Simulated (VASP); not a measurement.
Input of a VASP 6.6.1 run:

INCAR

```
SYSTEM = Co
PREC = Accurate ; ENCUT = 520
EDIFF = 1E-6 ; ISMEAR = -1
SIGMA = 0.08 ; LREAL = .FALSE.
LASPH = .TRUE. ; NELM = 60
ALGO = Normal ; ISIF = 2
LWAVE = .FALSE. ; LCHARG = .FALSE.
GGA = PE ; NBANDS = 16
```

Contents of KPOINTS:

```
Automatic mesh
0
G
  15 15 8
  0 0 0
```

The input POSCAR:

```
Co
1.0
    2.3276639683      0.0000000000      0.0000000000
   -1.1638319841      2.0158161280      0.0000000000
    0.0000000000      0.0000000000      3.7781604788
Co
2
Direct
    0.3333333333      0.6666666667      0.2500000000
    0.6666666667      0.3333333333      0.7500000000
```

Potentials or basis: VASP PAW PBE potentials, release 64 (Co).

Run with:

```console
$ cat potpaw_PBE.64/Co/POTCAR > POTCAR
$ mpirun -np 1 vasp_std > vasp.out
```

(1) Estimate the pressure.

(2) Predict the band gap on the k mesh.

Answers

(1) 54.2 GPa.

(2) zero (band 9 reaches 13.99 eV, above the bottom of band 10 at 12.05 eV).

Caveat: the run has no spin polarisation.

The PBE single point behind this (2 atoms in its input) took 26 s (wall time) on one MPI rank of Intel Xeon 6975P-C. The host was shared with other jobs, which can slow a run.
